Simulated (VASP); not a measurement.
# GaN in VASP: single point with PBE+D3(BJ)

Aim: the single point of GaN with PBE+D3(BJ).

Program: VASP 6.6.1. These are calculated values, not measurements. Logs are shortened: lines on timing, memory, paths and dates and some standing lists are left out, and cuts for length are marked.

### 1 The cell of the first run

The cell holds a slab with vacuum, 4 atoms: a = 3.207 Å, b = 3.207 Å, c = 17.500 Å, α = 90.00°, β = 90.00°, γ = 120.00°.

### 2 Single point, PBE+D3(BJ) (layers slid over each other)

INCAR

```
SYSTEM = GaN
  PREC = Accurate
  ENCUT = 520
  EDIFF = 1E-6
  ISMEAR = 0
  SIGMA = 0.05
  LREAL = .False.
  LASPH = .True.
  NELM = 120
  ALGO = Normal
  ISIF = 2
  LWAVE = .False.
  LCHARG = .False.
  LDIPOL = .True.
  IDIPOL = 3
  DIPOL = 0.5 0.5 0.409
  GGA = PE
  IVDW = 12
  NBANDS = 26
  GGA_COMPAT = .False.
  NELMDL = -8
```

KPOINTS

```
Automatic mesh
0
Gamma
  9 9 1
  0 0 0
```

POSCAR

```
GaN
1.0
    3.2066588448      0.0000000000      0.0000000000
   -1.6033294224      2.7770480208      0.0000000000
    0.0000000000      0.0000000000     17.5000000000
Ga N
2 2
Direct
    0.3333333333      0.6666666667      0.2571428571
    0.8333333333      0.6666666667      0.5600000000
    0.6666666667      0.3333333333      0.2571428571
    0.5000000000      1.0000000000      0.5600000000
```

Potentials or basis: VASP PAW PBE potentials, release 64 (Ga_d, N).

Run with:

```bash
> cat potpaw_PBE.64/Ga_d/POTCAR potpaw_PBE.64/N/POTCAR > POTCAR
> mpirun -np 1 vasp_std > vasp.out
```

OUTCAR:

```text
SYSTEM = GaN
   PREC = Accurate
   ENCUT = 520
   EDIFF = 1E-6
   ISMEAR = 0
   LREAL = .False.
   LASPH = .True.
   NELM = 120
   ISIF = 2
   GGA = PE
   IVDW = 12
   NELMDL = -8
 IVDW          = 12

 ion  position               nearest neighbor table
   1  0.333  0.667  0.257-   3 1.85   3 1.85   3 1.85
   2  0.833  0.667  0.560-   4 1.85   4 1.85   4 1.85
   3  0.667  0.333  0.257-   1 1.85   1 1.85   1 1.85
   4  0.500  0.000  0.560-   2 1.85   2 1.85   2 1.85

  LATTYP: Found a hexagonal cell.
 ALAT       =     3.2066588448
 C/A-ratio  =     5.4573937693

  Lattice vectors:

 A1 = (   3.2066588448,   0.0000000000,   0.0000000000)
 A2 = (  -1.6033294224,   2.7770480208,   0.0000000000)
 A3 = (   0.0000000000,   0.0000000000,  17.5000000000)

Analysis of symmetry for initial positions (statically):
=====================================================================
 Subroutine PRICEL returns:
 Original cell was already a primitive cell.

 Routine SETGRP: Setting up the symmetry group for a
 hexagonal supercell.

 Subroutine GETGRP returns: Found  4 space group operations
 (whereof  2 operations were pure point group operations)
 out of a pool of 24 trial point group operations.

The static configuration has the point symmetry C_1h.
 The point group associated with its full space group is C_2h.

Analysis of symmetry for dynamics (positions and initial velocities):
=====================================================================
 Subroutine PRICEL returns:
 Original cell was already a primitive cell.

 Routine SETGRP: Setting up the symmetry group for a
 hexagonal supercell.

 Subroutine GETGRP returns: Found  4 space group operations
 (whereof  2 operations were pure point group operations)
 out of a pool of 24 trial point group operations.

The dynamic configuration has the point symmetry C_1h.
 The point group associated with its full space group is C_2h.

 Subroutine INISYM returns: Found  4 space group operations
 (whereof  2 operations are pure point group operations),
 and found     1 'primitive' translations

----------------------------------------------------------------------------------------

                                     Primitive cell

  volume of cell :     155.8383

  direct lattice vectors                    reciprocal lattice vectors
     3.206658845  0.000000000  0.000000000     0.311851073  0.180047301  0.000000000
    -1.603329422  2.777048021  0.000000000     0.000000000  0.360094601  0.000000000
     0.000000000  0.000000000 17.500000000     0.000000000  0.000000000  0.057142857

[... 95 lines left out ...]
   TEBEG  =    0.0;   TEEND  =   0.0 temperature during run
   PSTRESS=    0.0 pullay stress
   NELECT =      36.0000    total number of electrons
   NUPDOWN=      -1.0000    fix difference up-down
   EMIN   =  10.00;   EMAX   =-10.00  energy-range for DOS
   EFERMI =   0.00;   METHOD = LEGACY
   ISMEAR =     0;   SIGMA  =   0.05  broadening in eV -4-tet -1-fermi 0-gaus
   EFERMI_NEDOS =   21; number of points for ismear=-14 and -15
   IALGO  =     38    algorithm
   IMIX   =      4    mixing-type and parameters
     AMIX     =   0.40;   BMIX     =  1.00
     AMIX_MAG =   1.60;   BMIX_MAG =  1.00
  volume/ion in A,a.u.               =      38.96       262.91
  Fermi-wavevector in a.u.,A,eV,Ry     =   1.004502  1.898234 13.728617  1.009025
  Thomas-Fermi vector in A             =   2.137122
   LORBIT       =      0    0 simple, 1 ext, 2 COOP (PROOUT), +10 PAW based schemes
   GGA     = PE    functional components
   LHFCALC =     F    Hartree Fock is set to
   AEXX    =    0.0000 exact exchange contribution
   IVDW    =    12    specifies the selected vdW correction
   LEPSILON=     F    determine dielectric tensor
   LRPA    =     F    only Hartree local field effects (RPA)
 non-spin polarized calculation
 Gauss-broadening in eV      SIGMA  =   0.05
  energy-cutoff  :      520.00
  volume of cell :      155.84
 maximum number of plane-waves:      4254
   NGX = 11   NGY = 11   NGZ = 65

 dipolmoment           0.000000      0.000000      0.000001 electrons x Angstroem

 number of electron      35.9999991 magnetization

 dipolmoment           0.000000      0.000000     -0.000000 electrons x Angstroem

 Free energy of the ion-electron system (eV)
  ---------------------------------------------------
  ext. energy  EPLUGINS =         0.00000000
  ---------------------------------------------------
  free energy    TOTEN  =       -22.91356257 eV

  energy without entropy =      -22.91356257  energy(sigma->0) =      -22.91356257

 E-fermi :  -1.9953     XC(G=0):  -4.6892

 val. band max:       -2.2804514500   @ k =   0.3333   0.3333   0.0000
 cond. band min:      -0.2924999423   @ k =   0.0000   0.0000   0.0000
 fundamental gap:      1.9879515077
 Fermi energy:        -1.9953301975

 k-point     1 :       0.0000    0.0000    0.0000
  band No.  band energies     occupation
      1     -17.5749      2.00000
      2     -17.5738      2.00000
      3     -15.6487      2.00000
      4     -15.6487      2.00000
      5     -15.6487      2.00000
      6     -15.6486      2.00000
[... 685 lines left out ...]
     25       6.8589      0.00000
     26       7.3117      0.00000

 [... further k-points ...]

------------------------ aborting loop because EDIFF is reached ----------------------------------------

 vacuum level on the upper side and lower side of the slab       (xc-potential included)        -0.019        -0.013

 Edisp (eV)   -0.40531

 E8    (eV) :    -0.1657

  FORCE on cell =-STRESS in cart. coord.  units (eV):
  Direction    XX          YY          ZZ          XY          YZ          ZX
  --------------------------------------------------------------------------------------
  -------------------------------------------------------------------------------------
  Total      -0.16693    -0.16867    -0.24470     0.00000    -0.01036     0.00000
  in kB      -1.71621    -1.73413    -2.51581     0.00000    -0.10652     0.00000
  external pressure =       -1.99 kB  Pullay stress =        0.00 kB

 VOLUME and BASIS-vectors are now :
 -----------------------------------------------------------------------------
  energy-cutoff  :      520.00
  volume of cell :      155.84
      direct lattice vectors                 reciprocal lattice vectors
     3.206658845  0.000000000  0.000000000     0.311851073  0.180047301  0.000000000
    -1.603329422  2.777048021  0.000000000     0.000000000  0.360094601  0.000000000
     0.000000000  0.000000000 17.500000000     0.000000000  0.000000000  0.057142857

 POSITION                                       TOTAL-FORCE (eV/Angst)
 -----------------------------------------------------------------------------------
     -0.00000      1.85137      4.50000         0.000000      0.000504      0.031932
      1.60333      1.85137      9.80000         0.000000     -0.000504     -0.031932
      1.60333      0.92568      4.50000         0.000000      0.001485      0.006978
      1.60333      0.00000      9.80000         0.000000     -0.001485     -0.006978
 -----------------------------------------------------------------------------------
    total drift:                               -0.000000      0.000000      0.000150

  FREE ENERGIE OF THE ION-ELECTRON SYSTEM (eV)
  ---------------------------------------------------
  free  energy   TOTEN  =       -23.3188746873 eV

  energy  without entropy=      -23.3188746873  energy(sigma->0) =      -23.31887469

 vacuum level on the upper side and lower side of the slab         2.916         2.927
```

Run time: 3.7 min. Hardware: 1 thread of Intel Xeon (Emerald Rapids), shared host; peak memory 0.3 GiB.

Results:

* Free energy: -23.3189 eV
* Largest force: 0.032 eV/Å
* Band gap on the k mesh: 1.99 eV (least direct gap 2.30 eV)
* Dispersion energy per atom: -0.101 eV

Forces in eV/Å, atoms in the order of the input:
```
Ga   0.000  0.001  0.032
Ga   0.000 -0.001 -0.032
N    0.000  0.001  0.007
N    0.000 -0.001 -0.007
```

Levels at points of the mesh, in eV from the valence-band top:
```
           k point  band 16  band 17  band 18  band 19  band 20  band 21
(0.00, 0.00, 0.00)    -0.31    -0.31    -0.31     1.99     2.40     4.71
```

Caveat: the cell differs from its parent crystal (layers slid over each other).
